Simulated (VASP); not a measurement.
A run of VASP 6.6.1 is set up as follows.

The input INCAR:

```
SYSTEM = ZnO
PREC     = Accurate       ! precision mode
ENCUT    = 600            ! plane-wave cutoff, eV
EDIFF    = 1E-6           ! SCF threshold, eV
ISMEAR   = -1             ! smearing method
SIGMA    = 0.05           ! smearing width, eV
LREAL    = .FALSE.        ! projectors in reciprocal space
LASPH    = .TRUE.         ! aspherical terms in the spheres
NELM     = 120            ! most SCF steps
ALGO     = Normal         ! electronic algorithm
ISIF     = 2              ! what is computed and relaxed
LWAVE    = .FALSE.        ! write WAVECAR
LCHARG   = .FALSE.        ! write CHGCAR
GGA      = PE             ! functional
NBANDS   = 86             ! bands
GGA_COMPAT= .FALSE.
```

File KPOINTS:

```
regular mesh
0
G
  3 3 2
  0 0 0
```

File POSCAR:

```
ZnO
1.0
    6.4986142210     -0.0000057735      0.0000000000
   -3.2493021105      5.6279678915      0.0000000000
    0.0000000000      0.0000000000      5.2057100000
Zn O
8 8
Direct
    0.1666666667      0.3333333333      0.5000000000
    0.3333333333      0.1666666667      0.0000000000
    0.1666666667      0.8333333333      0.5000000000
    0.3333333333      0.6666666667      0.0000000000
    0.6666666667      0.3333333333      0.5000000000
    0.8333333333      0.1666666667      0.0000000000
    0.6666666667      0.8333333333      0.5000000000
    0.8333333333      0.6666666667      0.0000000000
    0.3333333333      0.1666666667      0.3790100000
    0.1666666667      0.3333333333      0.8790100000
    0.3333333333      0.6666666667      0.3790100000
    0.1666666667      0.8333333333      0.8790100000
    0.8333333333      0.1666666667      0.3790100000
    0.6666666667      0.3333333333      0.8790100000
    0.8333333333      0.6666666667      0.3790100000
    0.6666666667      0.8333333333      0.8790100000
```

Potentials or basis: VASP PAW PBE potentials, release 64 (Zn, O).

The run is started by

```console
$ cat potpaw_PBE.64/Zn/POTCAR potpaw_PBE.64/O/POTCAR > POTCAR
$ mpirun -np 1 vasp_std > vasp.out
```

(1) Estimate the largest force.

(2) Estimate the band gap on the k mesh.

Answers

(1) 0.075 eV/Å.

(2) 0.79 eV.

Caveat: the k points lie up to 0.60 Å⁻¹ apart; semilocal functionals underestimate gaps, and a narrow one can read as zero.

Timing: the PBE single point behind this (16 atoms in its input) needed 3 min of wall time on one MPI rank of AMD EPYC 7R13 (Zen 3). The host was shared with other jobs.
